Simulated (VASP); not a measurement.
Write the native input for VASP 6.6.1 that does the following.

| Quantity | Value |
| --- | --- |
| Task | single point |
| Functional | BLYP |
| Potentials or basis | VASP PAW PBE potentials, release 64 (Sn_d, O_h) |
| Cutoff | 1340 eV |
| k mesh | 4 × 4 × 3 |
| Occupations | fermi-dirac, width 0.05 eV |
| Spin | no spin polarisation |
| Dipole correction | no |
| Further INCAR settings | ALGO = Normal; EDIFF = 1e-06; NBANDS = 28 |

The structure of SnO lies in POSCAR:

```
SnO
1.0
    3.8136952200      0.0000000000      0.0000000000
    0.0000000000      3.8136952200      0.0000000000
    0.0000000000      0.0000000000      4.8869133000
Sn O
2 2
Direct
    0.5000000000      0.0000000000      0.7646261400
    0.0000000000      0.5000000000      0.2353738600
    0.0000000000      0.0000000000      0.0000000000
    0.5000000000      0.5000000000      0.0000000000
```

One way to write it, as run:

INCAR

```
PREC = Accurate
ENCUT = 1340
EDIFF = 1E-6
ISMEAR = -1
SIGMA = 0.05
LREAL = F
LASPH = T
NELM = 120
ALGO = Normal
ISIF = 2
LWAVE = F
LCHARG = F
GGA = B5
ALDAX = 1.0
AGGAX = 1.0
AGGAC = 1.0
ALDAC = 0.0
NBANDS = 28
GGA_COMPAT = F
```

KPOINTS

```
regular mesh
0
Gamma
  4 4 3
```

Potentials or basis: VASP PAW PBE potentials, release 64 (Sn_d, O_h).

The run is started by

```sh
$ cat potpaw_PBE.64/Sn_d/POTCAR potpaw_PBE.64/O_h/POTCAR > POTCAR
$ mpirun -np 1 vasp_std > vasp.out
```

It gave:

```json
{"Pressure": "8.4 GPa", "Largest force": "0.650 eV/Å", "Band gap on the k mesh": "0.36 eV (least direct gap 2.20 eV)"}
```

Caveat: the k points lie up to 0.43 Å⁻¹ apart; semilocal functionals underestimate gaps, and a narrow one can read as zero; the PAW data sets were made with another functional, which shifts forces and pressure a little; spin-orbit coupling is left out, which moves the levels of the heavy elements.

Wall time 2.5 min on 1 thread of Intel(R) Xeon(R) Platinum 8375C CPU @ 2.90GHz (Ice Lake), with other jobs on the host, peak memory 0.38 GiB.
